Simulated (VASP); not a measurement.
Wanted: the native input for a VASP 6.6.1 run.

- Task: single point
- Functional: PBE
- Dispersion: D3(BJ)
- Potentials or basis: VASP PAW PBE potentials, release 64 (Al)
- Cutoff: 400 eV
- k mesh: 8 × 8 × 1
- Occupations: methfessel-paxton, width 0.1 eV
- Spin: no spin polarisation
- Dipole correction: yes
- Further INCAR settings: ALGO = Normal; EDIFF = 1e-06; NBANDS = 22; NELMDL = -8

The structure of Al lies in POSCAR:

```
Al
1.0
    3.9414296023      0.0000000000      0.0000000000
    0.0000000000      3.9414296023      0.0000000000
    0.0000000000      0.0000000000     29.9404672720
Al
8
Direct
    0.0000000000      0.0000000000      0.5868983276
    0.5000000000      0.5000000000      0.5966203494
    0.5000000000      0.0000000000      0.6617126690
    0.0000000000      0.5000000000      0.6617126690
    0.0000000000      0.0000000000      0.7294306274
    0.5000000000      0.5000000000      0.7300168045
    0.5000000000      0.0000000000      0.7985243383
    0.0000000000      0.5000000000      0.7985243383
```

These files were run (other wordings do the same):

INCAR

```
PREC = Accurate
ENCUT = 400
EDIFF = 1E-6
ISMEAR = 1
SIGMA = 0.1
LREAL = F
LASPH = T
NELM = 120
ALGO = Normal
ISIF = 2
LWAVE = F
LCHARG = F
LDIPOL = T
IDIPOL = 3
DIPOL = 0.5 0.5 0.695
GGA = PE
IVDW = 12
NBANDS = 22
GGA_COMPAT = F
NELMDL = -8
```

KPOINTS

```
regular mesh
0
Gamma
  8 8 1
```

Potentials or basis: VASP PAW PBE potentials, release 64 (Al).

Run with:

```bash
$ cat potpaw_PBE.64/Al/POTCAR > POTCAR
$ mpirun -np 1 vasp_std > vasp.out
```

It gave:

The largest force is 0.442 eV/Å and the band gap on the k mesh is zero (bands 12 and 13 overlap by 2.08 eV). The dispersion energy per atom is -0.250 eV.

Wall time 7.6 min on 1 thread of Intel Xeon 8481C, with other jobs on the host, peak memory 0.41 GiB.
